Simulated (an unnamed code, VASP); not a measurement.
# MnPt2: VASP beside the unnamed code

```
CELL_PARAMETERS angstrom
2.85840 0.00000 0.00000
-1.42920 2.47545 0.00000
0.00000 0.00000 6.53250
ATOMIC_POSITIONS crystal
Pt 0.66667 0.33333 0.31621
Pt 0.33333 0.66667 0.68379
Mn 0.00000 0.00000 0.00000
```

Alike in both runs: task single point; functional PBE; k mesh 11 × 11 × 4; occupations gaussian, width 0.013 eV; collinear spin.

|  | VASP | unnamed code |
| --- | --- | --- |
| version | VASP 6.6.1 | unnamed code |
| potentials or method | VASP PAW PBE potentials, release 64 (Pt, Mn_pv) | unnamed-code PAW |
| plane-wave cutoff (eV) | 520 | 420 |
| valence electrons in the cell | 33 | 51 |

|  | VASP | unnamed code | unnamed code less VASP |
| --- | --- | --- | --- |
| gap on the k mesh at the Fermi level (eV) | none | none | - |
| pressure (GPa) | -0.4 | -0.2 | +0.21 |
| traceless stress, the component that is largest in VASP (GPa) | 1.88 | 1.83 | -0.049 |
| rms of the force components (eV/Å) | 0.018 | 0.014 | -0.0040 |
| net moment per atom (μB) | 1.54 | 1.54 | -0.001 |
| size of the moment on the site where the two differ most (μB) | 3.79 | 3.77 | -0.024 |

Site moments also hang on the region over which each program counts them. Atom by atom the forces differ by 0.004 eV/Å (rms over components). A gap of «none» marks a metal or a gap that the smearing closes. VASP's potentials hold 33 valence electrons a cell and the unnamed code's 51, so a difference there can come from the potentials and not from the codes.

Neither program's run includes spin-orbit coupling.

How long it took:

|  | VASP | unnamed code |
| --- | --- | --- |
| wall time | not given | 17 s |
| run on | 1 core | 2 threads |
| processor | virtual AMD Turin | Arm Neoverse N1 |
| launch command | `mpirun -np 1 vasp_std > vasp.out` | `dft run input.yaml --threads 2 --pin off --max-ram 5632MiB --backend cpu --events-out ev --progress --plain --runs-dir out` |

Each time is that of a single run on a shared host, so it is rough. A time includes anything else that the run computed. The unnamed code was a development build. These times show the scale of the cost.
